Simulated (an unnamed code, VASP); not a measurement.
# BaTiO3 in VASP and in the unnamed code

```
Ba Ti O
1.0
     3.99980    0.00000    0.00000
     0.00000    3.99980    0.00000
     0.00000    0.00000    8.03600
Ba Ti O
2 2 6
Direct
  0.99933 0.00149 0.00206
  0.00067 0.99851 0.49794
  0.48935 0.49786 0.23992
  0.51065 0.50214 0.74208
  0.50279 0.50210 0.01077
  0.49721 0.49790 0.50523
  0.50567 0.00168 0.25810
  0.49433 0.99832 0.75690
  0.00777 0.49971 0.26264
  0.99223 0.50029 0.75236
```

Alike in both runs: functional r2SCAN; k mesh 7 × 7 × 4; occupations fermi-dirac, width 0.05 eV; no spin polarisation; Hubbard terms Ti d U = 1.0 eV.

|  | VASP | unnamed code |
| --- | --- | --- |
| version | VASP 6.6.1 | unnamed code |
| potentials or method | VASP PAW PBE potentials, release 64 (Ba_sv, Ti_sv, O) | unnamed-code PAW |
| plane-wave cutoff (eV) | 660 | 500 |
| valence electrons in the cell | 80 | 80 |
| task | single point | band structure |

The unnamed code gave:

- gap on the k mesh at the Fermi level (eV): 2.51
- least direct gap on the mesh (eV): 2.71
- pressure (GPa): 0.2
- traceless stress, the component that is largest in VASP (GPa): 0.90
- rms of the force components (eV/Å): 0.345

Which values does VASP return?

gap on the k mesh at the Fermi level (eV): 2.51; least direct gap on the mesh (eV): 2.74; pressure (GPa): 2.5; traceless stress, the component that is largest in VASP (GPa): 1.03; rms of the force components (eV/Å): 0.356.

VASP's potentials were made for PBE, not for r2SCAN. The programs project onto different local orbitals, so the same U acts differently, and such runs can settle in different states. Atom by atom the forces differ by 0.087 eV/Å (rms over components).

Neither program's run includes spin-orbit coupling. Noted on the unnamed code's run: the k mesh misses the band edges, so the gap on the mesh is wider than the one along the path.

Cost of the runs:

- unnamed code: 75 s of wall time on 4 threads of an Arm Neoverse V2, started by `dft run input.yaml --threads 4 --pin off --max-ram 11264MiB --backend cpu --events-out ev --progress --plain --runs-dir out`.

Each run was timed once on a host shared with other jobs, which can slow it. A run may also have computed things that aren't shown. The unnamed code was a development build. These times show the scale of the cost.
